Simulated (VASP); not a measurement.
The system is CaTb2F2.

```
Ca Tb F
1.0
     0.00000    2.68148    6.43848
     2.66827    0.00000    6.43848
     2.66827    2.68148    0.00000
Ca Tb F
1 2 2
Direct
  0.50000 0.50000 0.50000
  0.25000 0.25000 0.25000
  0.75000 0.75000 0.75000
  0.14280 0.14280 0.85720
  0.85720 0.85720 0.14280
```

The cell was generated, and may not be a known phase.

| Quantity | Value |
| --- | --- |
| Program | VASP 6.6.1 |
| Task | relaxation of cell and atoms |
| Functional | PBE |
| Potentials or basis | VASP PAW PBE potentials, release 64 (Ca_sv, Tb_3, F), 4f in core |
| Cutoff | 600 eV |
| k mesh | 5 × 5 × 5 |
| Occupations | gaussian, width 0.2 eV |
| Spin | no spin polarisation |

At the start: pressure 24.8 GPa; volume 18.43 Å³/atom.

Question: How do energy, volume and symmetry change on relaxing?

Answer: Over 28 steps the energy falls by 616.7 meV/atom and the volume is 28.46 Å³/atom (+54.4 %); space group I4/mmm (No. 139, to 0.1 Å) before and after.

Step by step:
| step | energy change (eV) | largest force (eV/Å) | pressure (GPa) | volume (Å³) |
| --- | --- | --- | --- | --- |
| 1 | 0.0000 | 1.6282 | 24.83 | 92.13 |
| 2 | -2.1983 | 0.5574 | -3.34 | 135.31 |
| 3 | -2.3014 | 0.3296 | 0.03 | 124.30 |
| 4 | -2.3036 | 0.3686 | -0.53 | 125.87 |
| 5 | -2.3672 | 0.3194 | -0.38 | 125.05 |
| 6 | -2.4110 | 0.2781 | -0.03 | 123.66 |
| 7 | -2.4123 | 0.2758 | 0.06 | 123.35 |
| 8 | -2.4234 | 0.2729 | 0.19 | 123.48 |
| 9 | -2.4566 | 0.2743 | 0.61 | 123.88 |
| 10 | -2.5285 | 0.3235 | 1.47 | 124.67 |
| 11 | -2.7115 | 0.4069 | 3.41 | 126.26 |
| 12 | -2.5919 | 0.9452 | 8.34 | 129.40 |
| 13 | -2.8145 | 0.1780 | 4.79 | 127.23 |
| 14 | -2.8222 | 0.1530 | 5.82 | 127.93 |
| 15 | -2.8274 | 0.0091 | 5.39 | 127.65 |
| 16 | -2.8284 | 0.0140 | 5.39 | 127.69 |
| 17 | -2.8315 | 0.0287 | 5.40 | 127.80 |
| 18 | -2.8371 | 0.0588 | 5.42 | 128.03 |
| 19 | -2.8465 | 0.1207 | 5.46 | 128.48 |
| 20 | -2.8573 | 0.2517 | 5.54 | 129.39 |
| 21 | -2.8456 | 0.5186 | 5.72 | 131.22 |
| 22 | -2.8583 | 0.3200 | 5.59 | 129.85 |
| 23 | -2.8724 | 0.3091 | 5.39 | 130.21 |
| 24 | -2.9117 | 0.2775 | 4.80 | 131.32 |
| 25 | -2.9776 | 0.2189 | 3.66 | 133.54 |
| 26 | -3.0608 | 0.1154 | 1.60 | 138.07 |
| 27 | -3.0498 | 0.0412 | -1.84 | 147.39 |
| 28 | -3.0837 | 0.0363 | -0.08 | 142.28 |

Final structure:
```xyz
5
Lattice="0.0000 3.2597 6.7656 3.2258 0.0000 6.7656 3.2258 3.2597 0.0000" Properties=species:S:1:pos:R:3 pbc="T T T"
Ca    3.2258    3.2597    6.7656
Tb    1.6129    1.6299    3.3828
Tb    4.8387    4.8896   10.1483
F     3.2258    3.2597    2.7376
F     3.2258    3.2597   10.7935
```

Caveat: the volume moved by over 15 % at a fixed basis, so the end points are rough; the run has no spin polarisation; the relaxation stopped at a loose force limit of 0.08 eV/Å, so its end isn't a converged minimum.

The PBE cell relaxation behind this (5 atoms in its input) took 21 min (wall time) on one MPI rank of Intel Xeon 6975P-C (Granite Rapids). The command was `mpirun -np 1 vasp_std > vasp.out`. The host was shared, so the time is rough.
